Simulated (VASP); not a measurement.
# Ni (P6_3/mmc) in VASP: notebook

Ni is run at these levels: PBE; tasks: single point.

Everything below comes from runs of VASP 6.6.1. Logs are shortened: lines on timing, memory, paths and dates and some standing lists are left out, and cuts for length are marked.

### 1 The cell of the first run

The structure is hexagonal, space group P6_3/mmc (No. 194). The conventional cell has a = 2.482 Å, b = 2.482 Å, c = 4.083 Å, α = 90.00°, β = 90.00°, γ = 120.00°. Within 3.3 Å of Ni (site symmetry -6m2) lie 12 Ni at 2.48 to 2.49 Å.

### 2 Single point, PBE

Contents of INCAR:

```
PREC     = Accurate       # precision mode
ENCUT    = 520            # plane-wave cutoff, eV
EDIFF    = 1E-6           # SCF threshold, eV
ISMEAR   = -1             # smearing method
SIGMA    = 0.1            # smearing width, eV
LREAL    = F              # projectors in reciprocal space
LASPH    = T              # aspherical terms in the spheres
NELM     = 80             # most SCF steps
ALGO     = Normal         # electronic algorithm
ISIF     = 2              # what is computed and relaxed
LWAVE    = F              # write WAVECAR
LCHARG   = T              # write CHGCAR
GGA      = PE             # functional
LELF     = T              # ELF
LVHAR    = T            
NBANDS   = 17             # bands
```

Contents of KPOINTS:

```
Automatic mesh
0
Gamma
  7 7 4
```

Contents of POSCAR:

```
Ni
1.0
    2.4824367543      0.0000000000      0.0000000000
   -1.2412183772      2.1498532925      0.0000000000
    0.0000000000      0.0000000000      4.0826416159
Ni
2
Direct
    0.3333333333      0.6666666667      0.2500000000
    0.6666666667      0.3333333333      0.7500000000
```

Potentials or basis: VASP PAW PBE potentials, release 64 (Ni).

Started as:

```
cat potpaw_PBE.64/Ni/POTCAR > POTCAR
mpirun -np 1 vasp_std > vasp.out
```

OUTCAR:

```text
PREC = Accurate
   ENCUT = 520
   EDIFF = 1E-6
   ISMEAR = -1
   LREAL = F
   LASPH = T
   NELM = 80
   ISIF = 2
   GGA = PE

 ion  position               nearest neighbor table
   1  0.333  0.667  0.250-   2 2.49   2 2.49   2 2.49   2 2.49   2 2.49   2 2.49
   2  0.667  0.333  0.750-   1 2.49   1 2.49   1 2.49   1 2.49   1 2.49   1 2.49

  LATTYP: Found a hexagonal cell.
 ALAT       =     2.4824367543
 C/A-ratio  =     1.6446105259

  Lattice vectors:

 A1 = (   2.4824367543,   0.0000000000,   0.0000000000)
 A2 = (  -1.2412183772,   2.1498532925,   0.0000000000)
 A3 = (   0.0000000000,   0.0000000000,   4.0826416159)

Analysis of symmetry for initial positions (statically):
=====================================================================
 Subroutine PRICEL returns:
 Original cell was already a primitive cell.

 Routine SETGRP: Setting up the symmetry group for a
 hexagonal supercell.

 Subroutine GETGRP returns: Found 24 space group operations
 (whereof 12 operations were pure point group operations)
 out of a pool of 24 trial point group operations.

The static configuration has the point symmetry D_3d.
 The point group associated with its full space group is D_6h.

Analysis of symmetry for dynamics (positions and initial velocities):
=====================================================================
 Subroutine PRICEL returns:
 Original cell was already a primitive cell.

 Routine SETGRP: Setting up the symmetry group for a
 hexagonal supercell.

 Subroutine GETGRP returns: Found 24 space group operations
 (whereof 12 operations were pure point group operations)
 out of a pool of 24 trial point group operations.

The dynamic configuration has the point symmetry D_3d.
 The point group associated with its full space group is D_6h.

 Subroutine INISYM returns: Found 24 space group operations
 (whereof 12 operations are pure point group operations),
 and found     1 'primitive' translations

----------------------------------------------------------------------------------------

                                     Primitive cell

  volume of cell :      21.7885

  direct lattice vectors                    reciprocal lattice vectors
     2.482436754  0.000000000  0.000000000     0.402830001  0.232574009  0.000000000
    -1.241218377  2.149853293  0.000000000     0.000000000  0.465148019  0.000000000
     0.000000000  0.000000000  4.082641616     0.000000000  0.000000000  0.244939452

  length of vectors
     2.482436754  2.482436754  4.082641616     0.465148019  0.465148019  0.244939452

  position of ions in fractional coordinates (direct lattice)
     0.333333333  0.666666667  0.250000000
     0.666666667  0.333333333  0.750000000

  ion indices of the primitive-cell ions
   primitive index   ion index
                 1           1
                 2           2

----------------------------------------------------------------------------------------

 KPOINTS: Automatic mesh

Automatic generation of k-mesh.
 Grid dimensions read from file:
 generate k-points for:    7    7    4

 Generating k-lattice:

  Cartesian coordinates                     Fractional coordinates (reciprocal lattice)
     0.057547143  0.033224858  0.000000000     0.142857143  0.000000000  0.000000000
     0.000000000  0.066449717  0.000000000     0.000000000  0.142857143  0.000000000
     0.000000000  0.000000000  0.061234863     0.000000000  0.000000000  0.250000000

  Length of vectors
     0.066449717  0.066449717  0.061234863

  Shift w.r.t. Gamma in fractional coordinates (k-lattice)
     0.000000000  0.000000000  0.000000000

 Subroutine IBZKPT returns following result:
 ===========================================

 Found     24 irreducible k-points:

 Following reciprocal coordinates:
            Coordinates               Weight
  0.000000  0.000000  0.000000      1.000000
  0.142857 -0.000000  0.000000      6.000000
  0.285714  0.000000  0.000000      6.000000
  0.428571  0.000000  0.000000      6.000000
  0.142857  0.142857  0.000000      6.000000
  0.285714  0.142857  0.000000     12.000000
[... 16 lines left out ...]
  0.428571  0.142857  0.500000      6.000000
  0.285714  0.285714  0.500000      6.000000
   k-points           NKPTS =     24   k-points in BZ     NKDIM =     24   number of bands    NBANDS=     17
   number of dos      NEDOS =    301   number of ions     NIONS =      2
   total plane-waves  NPLWV =   9720
   dimension x,y,z NGX =    18 NGY =   18 NGZ =   30
   dimension x,y,z NGXF=    36 NGYF=   36 NGZF=   60
   ions per type =               2
   NGX,Y,Z   is equivalent  to a cutoff of  12.05, 12.05, 12.22 a.u.
   NGXF,Y,Z  is equivalent  to a cutoff of  24.11, 24.11, 24.43 a.u.
 SYSTEM =  unknown system
   PREC   = accura    normal or accurate (medium, high low for compatibility)
   ISTART =      0    job   : 0-new  1-cont  2-samecut
   ICHARG =      2    charge: 1-file 2-atom 10-const
   ISPIN  =      1    spin polarized calculation?
   LNONCOLLINEAR =      F non collinear calculations
   LSORBIT =      F    spin-orbit coupling
   LASPH  =      T    aspherical Exc in radial PAW
   ENCUT  =  520.0 eV  38.22 Ry    6.18 a.u.   4.62  4.62  7.59*2*pi/ulx,y,z
   NELM   =     80;   NELMIN=  2; NELMDL= -5     # of ELM steps
   EDIFF  = 0.1E-05   stopping-criterion for ELM
   LREAL  =      F    real-space projection
   EDIFFG = 0.1E-04   stopping-criterion for IOM
   NSW    =      0    number of steps for IOM
   IBRION =     -1    ionic relax: 0-MD 1-quasi-New 2-CG
   NFREE  =      0    steps in history (QN), initial steepest desc. (CG)
   ISIF   =      2    stress and relaxation
   ISYM   =      2    0-nonsym 1-usesym 2-fastsym
   POTIM  = 0.5000    time-step for ionic-motion
   TEBEG  =    0.0;   TEEND  =   0.0 temperature during run
   PSTRESS=    0.0 pullay stress
   NELECT =      20.0000    total number of electrons
   NUPDOWN=      -1.0000    fix difference up-down
   EMIN   =  10.00;   EMAX   =-10.00  energy-range for DOS
   EFERMI =   0.00;   METHOD = LEGACY
   ISMEAR =    -1;   SIGMA  =   0.10  broadening in eV -4-tet -1-fermi 0-gaus
   EFERMI_NEDOS =   21; number of points for ismear=-14 and -15
   IALGO  =     38    algorithm
   IMIX   =      4    mixing-type and parameters
     AMIX     =   0.40;   BMIX     =  1.00
     AMIX_MAG =   1.60;   BMIX_MAG =  1.00
  volume/ion in A,a.u.               =      10.89        73.52
  Fermi-wavevector in a.u.,A,eV,Ry     =   1.591019  3.006590 34.440998  2.531342
  Thomas-Fermi vector in A             =   2.689624
   LORBIT       =      0    0 simple, 1 ext, 2 COOP (PROOUT), +10 PAW based schemes
   GGA     = PE    functional components
   LHFCALC =     F    Hartree Fock is set to
   AEXX    =    0.0000 exact exchange contribution
   IVDW    =     0    specifies the selected vdW correction
   LEPSILON=     F    determine dielectric tensor
   LRPA    =     F    only Hartree local field effects (RPA)
 non-spin polarized calculation
  energy-cutoff  :      520.00
  volume of cell :       21.79
 maximum number of plane-waves:       595
   NGX =  9   NGY =  9   NGZ = 15

 number of electron      20.0000013 magnetization

 Free energy of the ion-electron system (eV)
  ---------------------------------------------------
  ext. energy  EPLUGINS =         0.00000000
  ---------------------------------------------------
  free energy    TOTEN  =       -10.88273023 eV

  energy without entropy =      -10.69663509  energy(sigma->0) =      -10.78968266

 E-fermi :   9.2281     XC(G=0): -13.2443

 val. band max:        9.2253437237   @ k =   0.4286   0.0000   0.2500
 cond. band min:       9.2332767562   @ k =   0.4286   0.1429   0.2500
 fundamental gap:      0.0079330326
 Fermi energy:         9.2281226914

 k-point     1 :       0.0000    0.0000    0.0000
  band No.  band energies     occupation
      1       0.3393      2.00000
      2       4.7578      2.00000
      3       7.3126      2.00000
      4       7.4018      2.00000
      5       7.4018      2.00000
      6       7.6740      2.00000
[... 9 lines left out ...]
     16      33.9322      0.00000
     17      34.6780      0.00000

 k-point     2 :       0.1429   -0.0000    0.0000
  band No.  band energies     occupation
      1       1.0415      2.00000
      2       5.1740      2.00000
      3       6.9876      2.00000
      4       7.2502      2.00000
      5       7.4850      2.00000
      6       7.7041      2.00000
[... 9 lines left out ...]
     16      31.3963      0.00000
     17      33.8862      0.00000

 k-point     3 :       0.2857    0.0000    0.0000
  band No.  band energies     occupation
      1       2.9294      2.00000
      2       5.6874      2.00000
      3       6.1735      2.00000
      4       6.7180      2.00000
      5       7.3338      2.00000
      6       7.5983      2.00000
[... 9 lines left out ...]
     16      27.9407      0.00000
     17      28.7002      0.00000

 k-point     4 :       0.4286    0.0000    0.0000
  band No.  band energies     occupation
      1       4.8077      2.00000
      2       5.4251      2.00000
      3       5.6639      2.00000
      4       6.9991      2.00000
      5       7.3722      2.00000
      6       7.4285      2.00000
[... 9 lines left out ...]
     16      23.9079      0.00000
     17      24.5716      0.00000
[... 343 lines left out ...]
      1       5.1514      2.00000
      2       5.1514      2.00000
      3       6.4912      2.00000
      4       6.4912      2.00000
      5       7.3121      2.00000
      6       7.3121      2.00000
[... 9 lines left out ...]
     16      23.9686      0.00000
     17      27.6039      0.00000

 k-point    23 :       0.4286    0.1429    0.5000
  band No.  band energies     occupation
      1       5.3042      2.00000
      2       5.3042      2.00000
      3       6.4148      2.00000
      4       6.4148      2.00000
      5       7.5697      2.00000
      6       7.5697      2.00000
[... 9 lines left out ...]
     16      23.2776      0.00000
     17      29.3973      0.00000

 k-point    24 :       0.2857    0.2857    0.5000
  band No.  band energies     occupation
      1       5.8222      2.00000
      2       5.8222      2.00000
      3       6.5336      2.00000
      4       6.5336      2.00000
      5       6.9459      2.00000
      6       6.9459      2.00000
[... 9 lines left out ...]
     16      19.3406      0.00000
     17      30.2156      0.00000

------------------------ aborting loop because EDIFF is reached ----------------------------------------

  FORCE on cell =-STRESS in cart. coord.  units (eV):
  Direction    XX          YY          ZZ          XY          YZ          ZX
  --------------------------------------------------------------------------------------
  -------------------------------------------------------------------------------------
  Total       -0.0174344     -0.0174344      0.0297260      0.0000000      0.0000000      0.0000000
  in kB       -1.2820026     -1.2820026      2.1858411      0.0000000      0.0000000      0.0000000
  external PRESSURE =      -0.1260547 kB  Pullay stress =       0.0000000 kB

 VOLUME and BASIS-vectors are now :
 -----------------------------------------------------------------------------
  energy-cutoff  :      520.00
  volume of cell :       21.79
      direct lattice vectors                 reciprocal lattice vectors
     2.482436754  0.000000000  0.000000000     0.402830001  0.232574009  0.000000000
    -1.241218377  2.149853293  0.000000000     0.000000000  0.465148019  0.000000000
     0.000000000  0.000000000  4.082641616     0.000000000  0.000000000  0.244939452

 POSITION                                       TOTAL-FORCE (eV/Angst)
 -----------------------------------------------------------------------------------
     -0.00000      1.43324      1.02066         0.000000      0.000000      0.000000
      1.24122      0.71662      3.06198        -0.000000     -0.000000      0.000000
 -----------------------------------------------------------------------------------
    total drift:                               -0.000000      0.000000     -0.000000

  FREE ENERGIE OF THE ION-ELECTRON SYSTEM (eV)
  ---------------------------------------------------
  free  energy   TOTEN  =       -10.8827302333 eV

  energy  without entropy=      -10.6966350928  energy(sigma->0) =      -10.78968266
```

Run time: 6.6 s. Hardware: 1 thread of Intel Xeon Platinum 8375C at 2.90GHz (Ice Lake), shared host; peak memory 0.13 GiB.

Results:

```yaml
Free_energy: -10.8827 eV
Pressure: 0.0 GPa
Band_gap_on_the_k_mesh: zero (band 10 reaches 9.23 eV, above the bottom of band 11 at 8.76 eV)
```

Stress tensor (GPa, compression positive):
```
-0.13  0.00  0.00
 0.00 -0.13  0.00
 0.00  0.00  0.22
```

Levels at points of the mesh, in eV from the Fermi level:
```csv
k point,band 7,band 8,band 9,band 10,band 11,band 12,band 13,band 14
"(0.00, 0.00, 0.00)",-1.55,-1.13,-1.13,-0.26,-0.18,-0.18,5.91,22.71
"(0.00, 0.00, 0.50)",-1.87,-1.87,-0.47,-0.47,-0.47,-0.47,14.43,14.43
```

Caveat: the k points lie up to 0.42 Å⁻¹ apart; the run has no spin polarisation.

[end of part 1 of 2]
